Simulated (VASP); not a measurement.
# Si18N24O (a cell with a defect) in VASP: notebook

Runs on Si18N24O (a cell with a defect). Level: r2SCAN. Tasks: single point.

Everything below comes from runs of VASP 6.6.1. Logs are shortened: lines on timing, memory, paths and dates and some standing lists are left out, and cuts for length are marked.

### 1 The cell of the first run

The cell holds a defect, 43 atoms: a = 7.663 Å, b = 7.663 Å, c = 8.778 Å, α = 90.00°, β = 90.00°, γ = 120.00°.

### 2 Single point, r2SCAN

The input, POSCAR:

```
Si18N24O
1.0
    7.6633883300      0.0000000000      0.0000000000
   -3.8316941700      6.6366889800      0.0000000000
    0.0000000000      0.0000000000      8.7784169900
Si N O
18 24 1
Direct
    0.2298696300      0.8337567600      0.2524843800
    0.4057083500      0.2332903800      0.0838867800
    0.8243514200      0.5981346200      0.0889845900
    0.1722063700      0.4063948100      0.2502921600
    0.5792543500      0.7615133900      0.2464827700
    0.7648147900      0.1725238800      0.0850129200
    0.2456951300      0.8264602500      0.5850192900
    0.4179846200      0.2491452500      0.4180069400
    0.8357926800      0.6420837400      0.4285790300
    0.1842332400      0.4214782600      0.5836501200
    0.6431300800      0.7907443500      0.5665478000
    0.7697812400      0.1869159600      0.4189711500
    0.2346359800      0.8271277300      0.9179140200
    0.4062124000      0.2333216400      0.7502388100
    0.8352124800      0.5949351500      0.7521652000
    0.1737586200      0.4067518300      0.9165617000
    0.5956249500      0.7682232400      0.9097165400
    0.7681945400      0.1780809300      0.7494562200
    0.3212184800      0.6680671700      0.2398603100
    0.6666368500      0.3354752200      0.0863112600
    0.9684839300      0.6863371800      0.2528183100
    0.3041831700      0.9737984000      0.0826654300
    0.6652048000      0.7005261100      0.0792263500
    0.3182784700      0.2900112000      0.2468593800
    0.0276323000      0.3295220900      0.0827573500
    0.6987662000      0.0292885300      0.2523836600
    0.3563811800      0.6781657300      0.5854460600
    0.6773658300      0.3514107500      0.4184873800
    0.9863295400      0.6399301800      0.5932516000
    0.3087982900      0.9783498500      0.4183646500
    0.5979795300      0.6338092700      0.3982147400
    0.3281251300      0.2995745200      0.5866395100
    0.0348326700      0.3355532900      0.4171560100
    0.6879349300      0.0413155800      0.5840777000
    0.3346709100      0.6671273000      0.9145032700
    0.6668326100      0.3360108100      0.7574318900
    0.9722594400      0.6698164700      0.9237339300
    0.3015452700      0.9724431000      0.7532496700
    0.6805476200      0.7035378000      0.7490831000
    0.3293988900      0.3008585400      0.9176934500
    0.0326235100      0.3293186400      0.7510763200
    0.6998918400      0.0307315000      0.9162476000
   -0.1089330400     -0.1217963800      0.5025159900
```

The input, INCAR.step1:

```
PREC = Accurate
ENCUT = 580
ISMEAR = -1
SIGMA = 0.01
LREAL = Auto
LASPH = T
NELM = 120
NELECT = 200.0
NBANDS = 126
GGA = PE
ALGO = Normal
EDIFF = 1E-5
LWAVE = T
LCHARG = F
GGA_COMPAT = F
ISYM = -1
```

The input, INCAR.step2:

```
PREC = Accurate
ENCUT = 580
EDIFF = 1E-6
ISMEAR = -1
SIGMA = 0.01
LREAL = Auto
LASPH = T
NELM = 120
ALGO = Normal
ISIF = 2
LWAVE = F
LCHARG = F
METAGGA = R2SCAN
LMIXTAU = T
NELECT = 200.0
NBANDS = 126
ISTART = 1
GGA_COMPAT = F
ISYM = -1
```

The input, KPOINTS:

```
explicit points
1
Reciprocal
  0.25000000   0.25000000   0.25000000 1
```

Potentials or basis: VASP PAW PBE potentials, release 64 (Si, N, O).

The run is started by

```
cat potpaw_PBE.64/Si/POTCAR potpaw_PBE.64/N/POTCAR potpaw_PBE.64/O/POTCAR > POTCAR
cp INCAR.step1 INCAR
mpirun -np 1 vasp_std > vasp.out
cp INCAR.step2 INCAR
mpirun -np 1 vasp_std > vasp.out
```

OUTCAR:

```text
PREC = Accurate
   ENCUT = 580
   EDIFF = 1E-6
   ISMEAR = -1
   LREAL = Auto
   LASPH = T
   NELM = 120
   ISIF = 2
   METAGGA = R2SCAN
   NELECT = 200.0
   ISTART = 1
   ISYM = -1

 ion  position               nearest neighbor table
   1  0.230  0.834  0.252-  19 1.73  21 1.74  30 1.74  22 1.76   7 2.92  13 2.94   5 2.99   9 3.04
                             2 3.04   3 3.06   4 3.08   8 3.12
   2  0.406  0.233  0.084-  24 1.73  22 1.74  40 1.74  20 1.75  14 2.93   8 2.94   6 3.01   3 3.02
                             1 3.04  16 3.07  13 3.07   4 3.08
   3  0.824  0.598  0.089-  21 1.73  23 1.75  37 1.75  20 1.76  15 2.96   9 3.00   2 3.02   5 3.06
                             6 3.06   1 3.06  17 3.09  13 3.11
   4  0.172  0.406  0.250-  33 1.73  19 1.74  24 1.75  25 1.76  10 2.93  16 2.93   5 2.94  12 3.06
                             8 3.07   6 3.08   2 3.08   1 3.08
   5  0.579  0.762  0.246-  31 1.70  19 1.74  23 1.77  26 1.78  11 2.84   4 2.94  17 2.96   1 2.99
                             9 3.01   3 3.06   6 3.08
   6  0.765  0.173  0.085-  26 1.75  20 1.75  25 1.76  42 1.76  12 2.93  18 2.95   2 3.01   3 3.06
                             4 3.08   5 3.08  16 3.10  17 3.10
   7  0.246  0.826  0.585-  27 1.72  38 1.77  29 1.78  30 1.78  10 2.90   1 2.92  13 2.92   9 3.05
                            14 3.08  15 3.10
   8  0.418  0.249  0.418-  28 1.73  32 1.76  24 1.78  30 1.81  14 2.92   2 2.94  12 2.96  10 3.07
                             4 3.07   9 3.11   1 3.12
   9  0.836  0.642  0.429-  43 1.76  21 1.78  31 1.81  29 1.85  28 1.93  11 2.57  15 2.86   3 3.00
                             5 3.01   1 3.04   7 3.05   8 3.11
  10  0.184  0.421  0.584-  27 1.74  32 1.77  33 1.77  41 1.79   7 2.90  16 2.92   4 2.93   8 3.07
                            14 3.09  12 3.11  18 3.13
  11  0.643  0.791  0.567-  43 1.76  34 1.78  39 1.81  31 1.83  27 1.92   9 2.57   5 2.84  12 2.98
                            17 3.03  15 3.05  18 3.08
  12  0.770  0.187  0.419-  28 1.73  34 1.74  33 1.76  26 1.80  18 2.90   6 2.93   8 2.96  11 2.98
                             4 3.06  10 3.11
  13  0.235  0.827  0.918-  38 1.74  35 1.74  22 1.74  37 1.75   7 2.92   1 2.94  16 3.02  17 3.02
                            15 3.03   2 3.07  14 3.08   3 3.11
  14  0.406  0.233  0.750-  32 1.73  38 1.74  36 1.74  40 1.75   8 2.92   2 2.93  18 3.01  15 3.06
                            16 3.07  13 3.08   7 3.08  10 3.09
  15  0.835  0.595  0.752-  29 1.73  36 1.74  39 1.76  37 1.76   9 2.86   3 2.96  18 2.97  13 3.03
                            11 3.05  14 3.06  17 3.08   7 3.10
  16  0.174  0.407  0.917-  41 1.73  35 1.74  40 1.75  25 1.75  10 2.92   4 2.93  13 3.02  17 3.03
                            18 3.07  14 3.07   2 3.07   6 3.10
  17  0.596  0.768  0.910-  39 1.73  23 1.74  35 1.75  42 1.76   5 2.96  13 3.02  16 3.03  11 3.03
                            18 3.07  15 3.08   3 3.09   6 3.10
  18  0.768  0.178  0.749-  34 1.71  36 1.74  41 1.76  42 1.76  12 2.90   6 2.95  15 2.97  14 3.01
                            16 3.07  17 3.07  11 3.08  10 3.13
  19  0.321  0.668  0.240-   1 1.73   5 1.74   4 1.74
  20  0.667  0.335  0.086-   2 1.75   6 1.75   3 1.76
  21  0.968  0.686  0.253-   3 1.73   1 1.74   9 1.78
  22  0.304  0.974  0.083-   2 1.74  13 1.74   1 1.76
  23  0.665  0.701  0.079-  17 1.74   3 1.75   5 1.77
  24  0.318  0.290  0.247-   2 1.73   4 1.75   8 1.78
[... 16 lines left out ...]
  41  0.033  0.329  0.751-  16 1.73  18 1.76  10 1.79
  42  0.700  0.031  0.916-  17 1.76   6 1.76  18 1.76
  43  0.891  0.878  0.503-  11 1.76   9 1.76

IMPORTANT INFORMATION: All symmetrisations will be switched off!
NOSYMM: (Re-)initialisation of all symmetry stuff for point group C_1.

----------------------------------------------------------------------------------------

                                     Primitive cell

  volume of cell :     446.4661

  direct lattice vectors                    reciprocal lattice vectors
     7.663388330  0.000000000  0.000000000     0.130490582  0.075338772  0.000000000
    -3.831694170  6.636688980  0.000000000     0.000000000  0.150677545  0.000000000
     0.000000000  0.000000000  8.778416990     0.000000000  0.000000000  0.113915755

  length of vectors
     7.663388330  7.663388339  8.778416990     0.150677545  0.150677545  0.113915755

  position of ions in fractional coordinates (direct lattice)
     0.229869630  0.833756760  0.252484380
     0.405708350  0.233290380  0.083886780
     0.824351420  0.598134620  0.088984590
     0.172206370  0.406394810  0.250292160
     0.579254350  0.761513390  0.246482770
     0.764814790  0.172523880  0.085012920
[... 35 lines left out ...]
     0.699891840  0.030731500  0.916247600
     0.891066960  0.878203620  0.502515990

  ion indices of the primitive-cell ions
   primitive index   ion index
                 1           1
                 2           2
                 3           3
[... 25 lines left out ...]
   NGXF,Y,Z  is equivalent  to a cutoff of  26.03, 26.03, 26.51 a.u.
 SYSTEM =  unknown system
   PREC   = accura    normal or accurate (medium, high low for compatibility)
   ISTART =      1    job   : 0-new  1-cont  2-samecut
   ICHARG =      0    charge: 1-file 2-atom 10-const
   ISPIN  =      1    spin polarized calculation?
   LNONCOLLINEAR =      F non collinear calculations
   LSORBIT =      F    spin-orbit coupling
   LASPH  =      T    aspherical Exc in radial PAW
   ENCUT  =  580.0 eV  42.63 Ry    6.53 a.u.  15.05 15.05 17.24*2*pi/ulx,y,z
   NELM   =    120;   NELMIN=  2; NELMDL=  0     # of ELM steps
   EDIFF  = 0.1E-05   stopping-criterion for ELM
   LREAL  =      T    real-space projection
   EDIFFG = 0.1E-04   stopping-criterion for IOM
   NSW    =      0    number of steps for IOM
   IBRION =     -1    ionic relax: 0-MD 1-quasi-New 2-CG
   NFREE  =      0    steps in history (QN), initial steepest desc. (CG)
   ISIF   =      2    stress and relaxation
   ISYM   =     -1    0-nonsym 1-usesym 2-fastsym
   POTIM  = 0.5000    time-step for ionic-motion
   TEBEG  =    0.0;   TEEND  =   0.0 temperature during run
   PSTRESS=    0.0 pullay stress
   NELECT =     200.0000    total number of electrons
   NUPDOWN=      -1.0000    fix difference up-down
   EMIN   =  10.00;   EMAX   =-10.00  energy-range for DOS
   EFERMI =   0.00;   METHOD = LEGACY
   ISMEAR =    -1;   SIGMA  =   0.01  broadening in eV -4-tet -1-fermi 0-gaus
   EFERMI_NEDOS =   21; number of points for ismear=-14 and -15
   IALGO  =     38    algorithm
   IMIX   =      4    mixing-type and parameters
     AMIX     =   0.40;   BMIX     =  1.00
     AMIX_MAG =   1.60;   BMIX_MAG =  1.00
  volume/ion in A,a.u.               =      10.38        70.07
  Fermi-wavevector in a.u.,A,eV,Ry     =   1.252628  2.367123 21.348575  1.569076
  Thomas-Fermi vector in A             =   2.386519
   LORBIT       =      0    0 simple, 1 ext, 2 COOP (PROOUT), +10 PAW based schemes
   METAGGA = R2SCAN    functional components
   LHFCALC =     F    Hartree Fock is set to
   AEXX    =    0.0000 exact exchange contribution
   IVDW    =     0    specifies the selected vdW correction
   LEPSILON=     F    determine dielectric tensor
   LRPA    =     F    only Hartree local field effects (RPA)
 non-spin polarized calculation
  energy-cutoff  :      580.00
  volume of cell :      446.47
 maximum number of plane-waves:     14173
 NGX is ok and might be reduce to    60
   NGX = 31   NGY = 31   NGZ = 35

 number of electron     200.0000003 magnetization

 Free energy of the ion-electron system (eV)
  ---------------------------------------------------
  ext. energy  EPLUGINS =         0.00000000
  ---------------------------------------------------
  free energy    TOTEN  =      -421.26541219 eV

  energy without entropy =     -421.26541219  energy(sigma->0) =     -421.26541219

 E-fermi :   7.3657     XC(G=0): -11.4853

 val. band max:        7.0525716082   @ k =   0.2500   0.2500   0.2500
 cond. band min:      11.6368160444   @ k =   0.2500   0.2500   0.2500
 fundamental gap:      4.5842444362
 Fermi energy:         7.3657164611

 k-point     1 :       0.2500    0.2500    0.2500
  band No.  band energies     occupation
      1     -12.7102      2.00000
      2     -12.0857      2.00000
      3     -11.6967      2.00000
      4     -11.5083      2.00000
      5     -11.2877      2.00000
      6     -11.0223      2.00000
[... 104 lines left out ...]
    111      12.9010      0.00000
    112      12.9400      0.00000
 [bands above 112 left out]

------------------------ aborting loop because EDIFF is reached ----------------------------------------

  FORCE on cell =-STRESS in cart. coord.  units (eV):
  Direction    XX          YY          ZZ          XY          YZ          ZX
  --------------------------------------------------------------------------------------
  -------------------------------------------------------------------------------------
  Total        9.7705981      2.0789810      6.2680728     -2.6377002     -0.6651410      4.5071869
  in kB       35.0625282      7.4605800     22.4934520     -9.4655862     -2.3869086     16.1743799
  external PRESSURE =      21.6721867 kB  Pullay stress =       0.0000000 kB

 VOLUME and BASIS-vectors are now :
 -----------------------------------------------------------------------------
  energy-cutoff  :      580.00
  volume of cell :      446.47
      direct lattice vectors                 reciprocal lattice vectors
     7.663388330  0.000000000  0.000000000     0.130490582  0.075338772  0.000000000
    -3.831694170  6.636688980  0.000000000     0.000000000  0.150677545  0.000000000
     0.000000000  0.000000000  8.778416990     0.000000000  0.000000000  0.113915755

 POSITION                                       TOTAL-FORCE (eV/Angst)
 -----------------------------------------------------------------------------------
     -1.43312      5.53338      2.21641        -0.027652     -0.057574     -0.015512
      2.21520      1.54828      0.73639        -0.011578     -0.064865      0.010858
      4.02546      3.96963      0.78114        -0.039243      0.020145     -0.000474
     -0.23750      2.69712      2.19717         0.006660     -0.031792      0.005611
      1.52116      5.05393      2.16373        -0.032649     -0.081263      0.037519
      5.20001      1.14499      0.74628         0.062511      0.057627     -0.015949
[... 35 lines left out ...]
      5.24579      0.20396      8.04320        -0.013607      0.041798      0.007478
      3.46358      5.82836      4.41129        -0.151068     -0.292236     -0.026626
 -----------------------------------------------------------------------------------
    total drift:                                0.001297     -0.005356     -0.004711

  FREE ENERGIE OF THE ION-ELECTRON SYSTEM (eV)
  ---------------------------------------------------
  free  energy   TOTEN  =      -421.2654121899 eV

  energy  without entropy=     -421.2654121899  energy(sigma->0) =     -421.26541219
```

Run time: 5.3 min. Hardware: 1 thread of AMD EPYC 9R45 (Zen 5), shared host; peak memory 0.6 GiB.

Results:

* Free energy: -421.2654 eV
* Largest force: 0.417 eV/Å

Forces in eV/Å, atoms in the order of the input:
```
Si  -0.028 -0.058 -0.016
Si  -0.012 -0.065  0.011
Si  -0.039  0.020  0.000
Si   0.007 -0.032  0.006
Si  -0.033 -0.081  0.038
Si   0.063  0.058 -0.016
Si  -0.017 -0.062  0.019
Si  -0.006 -0.087  0.030
Si   0.002  0.060 -0.055
Si   0.106 -0.082 -0.009
Si   0.027  0.074  0.017
Si   0.032  0.066  0.074
Si  -0.045 -0.030  0.007
Si  -0.008 -0.040 -0.013
Si  -0.013 -0.041  0.007
Si   0.052 -0.029 -0.020
Si  -0.006  0.045  0.007
Si   0.011  0.020 -0.046
N    0.029  0.010  0.041
N   -0.015 -0.015  0.000
N   -0.007  0.012 -0.011
N   -0.005 -0.029 -0.003
N   -0.034  0.014 -0.011
N    0.067  0.063 -0.015
N    0.022  0.019 -0.002
N   -0.019  0.037 -0.031
N   -0.192 -0.050 -0.013
N   -0.046 -0.172  0.000
N   -0.162  0.153  0.062
N    0.010 -0.103 -0.025
N    0.114  0.401 -0.012
N    0.090  0.025  0.002
N    0.024  0.046 -0.030
N    0.120  0.094 -0.016
N   -0.011  0.003  0.004
N    0.018 -0.012 -0.021
N   -0.017 -0.005 -0.015
N    0.022 -0.044  0.010
N    0.018  0.024  0.016
N    0.041 -0.011  0.017
N    0.006  0.054  0.032
N   -0.014  0.042  0.007
O   -0.151 -0.292 -0.027
```

Levels at points of the mesh, in eV from the Fermi level:
```
           k point  band 96  band 97  band 98  band 99  band 100  band 101  band 102  band 103  band 104  band 105
(0.25, 0.25, 0.25)    -1.52    -1.27    -1.12    -0.94     -0.31      4.27      4.44      4.63      4.73      4.85
```

Caveat: the cell carries a net charge on a neutralising background, which shifts energy and pressure; the cell is charged against a uniform background, so pressure and absolute levels hang on convention; the PAW data sets were made with another functional, which shifts forces and pressure a little.

### 3 Single point, r2SCAN

The input, POSCAR:

```
Si18N24O
1.0
    7.6633883300      0.0000000000      0.0000000000
   -3.8316941700      6.6366889800      0.0000000000
    0.0000000000      0.0000000000      8.7784169900
Si N O
18 24 1
Direct
    0.2266463400      0.8255468300      0.2549843000
    0.4071106200      0.2345745500      0.0839885700
    0.8272798300      0.5952863800      0.0757122400
    0.1733667300      0.4076263800      0.2498278000
    0.5931467300      0.7663843000      0.2506746400
    0.7675618600      0.1741821700      0.0826903500
    0.1948560100      0.8382754200      0.5949373600
    0.3961294000      0.2301873800      0.4184821200
    0.8173442400      0.5795069600      0.4118709800
    0.1701250200      0.4195629300      0.5840025900
    0.5834880000      0.7712072700      0.5848084100
    0.7663717000      0.1726468000      0.4164096200
    0.2414547000      0.8367278900      0.9180525500
    0.4196390700      0.2458550600      0.7511653700
    0.8529354800      0.6441189000      0.7331039900
    0.1736192600      0.4080330300      0.9161027600
    0.5912299800      0.7700150200      0.9153315400
    0.7623023000      0.1843920700      0.7497274600
    0.3322347500      0.6687244000      0.2522011200
    0.6669913600      0.3340144800      0.0810308300
    0.9641922200      0.6647068800      0.2449859500
    0.3016256000      0.9737471500      0.0896436500
    0.6692060900      0.7003293700      0.0821047900
    0.3313352200      0.3056991500      0.2486601800
    0.0297981300      0.3317076200      0.0837534700
    0.7001288200      0.0279311200      0.2488089100
    0.3267395400      0.6790149000      0.5844356800
    0.6531277100      0.3209478100      0.4067133400
    0.9636064500      0.6011266700      0.5631498300
    0.2816591500      0.9699976600      0.4186019800
    0.6689618600      0.6990614200      0.4181367300
    0.3310992900      0.3095021500      0.5845027300
    0.0295550700      0.3210775100      0.4129007800
    0.7016663100      0.0349758600      0.5830849400
    0.3321169800      0.6687420800      0.9237440300
    0.6784267800      0.3569239100      0.7517365100
    0.9768639900      0.6792364000      0.9151329400
    0.3501284700      0.9888637200      0.7594638600
    0.6467379900      0.6888935300      0.7499303200
    0.3293014600      0.3020928800      0.9190220000
    0.0294374400      0.3310718800      0.7524637300
    0.7055290400      0.0330155400      0.9170606400
    0.0157915200     -0.1068635000      0.6724889900
```

INCAR.step1: that of step 2 with these lines changed.

```diff
@@ -7,4 +7,4 @@
 NELM = 120
+NBANDS = 126
 NELECT = 200.0
-NBANDS = 126
 GGA = PE
```

INCAR.step2: that of step 2 with these lines changed.

```diff
@@ -14,4 +14,4 @@
 LMIXTAU = T
+NBANDS = 126
 NELECT = 200.0
-NBANDS = 126
 ISTART = 1
```

KPOINTS is that of step 2.

Potentials or basis: VASP PAW PBE potentials, release 64 (Si, N, O).

The run is started by

```
cat potpaw_PBE.64/Si/POTCAR potpaw_PBE.64/N/POTCAR potpaw_PBE.64/O/POTCAR > POTCAR
cp INCAR.step1 INCAR
mpirun -np 1 vasp_std > vasp.out
cp INCAR.step2 INCAR
mpirun -np 1 vasp_std > vasp.out
```

Run time: 5.3 min. Hardware: 1 thread of AMD EPYC 9R45 (Zen 5), shared host; peak memory 0.59 GiB.

Results (log left out):

```yaml
Free_energy: -421.3031 eV
Largest_force: 0.411 eV/Å
```

Forces in eV/Å, atoms in the order of the input:
```
Si  -0.047 -0.033  0.004
Si   0.001 -0.043  0.005
Si  -0.033  0.026  0.001
Si   0.038 -0.043  0.016
Si  -0.017  0.074 -0.004
Si   0.058  0.042 -0.022
Si  -0.059  0.006 -0.062
Si   0.042 -0.042 -0.008
Si   0.071 -0.058  0.063
Si   0.065 -0.056  0.029
Si  -0.037  0.053  0.068
Si   0.040  0.008  0.017
Si   0.027 -0.041  0.017
Si   0.051 -0.037  0.018
Si  -0.046  0.045  0.009
Si   0.025 -0.029 -0.017
Si  -0.003  0.009 -0.048
Si   0.136  0.065 -0.017
N    0.000 -0.012 -0.003
N   -0.004 -0.010  0.000
N   -0.025 -0.016 -0.013
N    0.008 -0.016 -0.011
N   -0.041  0.008  0.006
N    0.024 -0.023 -0.006
N    0.026  0.020  0.017
N   -0.017  0.035 -0.008
N    0.125 -0.114  0.001
N    0.002  0.022  0.028
N   -0.286  0.296  0.000
N   -0.013 -0.013 -0.002
N   -0.045  0.006 -0.038
N    0.094 -0.053 -0.026
N   -0.028  0.077 -0.020
N   -0.045  0.054 -0.030
N    0.018  0.017 -0.026
N   -0.044 -0.197 -0.012
N   -0.017  0.048  0.004
N   -0.246 -0.075  0.058
N   -0.007  0.157 -0.019
N    0.049 -0.002  0.022
N    0.034  0.079  0.004
N   -0.058  0.037  0.039
O    0.183 -0.274 -0.036
```

Levels at points of the mesh, in eV from the Fermi level:
```tsv
k point	band 98	band 99	band 100	band 101	band 102	band 103
(0.25, 0.25, 0.25)	-1.15	-0.87	-0.31	4.30	4.50	4.62
```

Caveat: the cell carries a net charge on a neutralising background, which shifts energy and pressure; the cell is charged against a uniform background, so pressure and absolute levels hang on convention; the PAW data sets were made with another functional, which shifts forces and pressure a little.
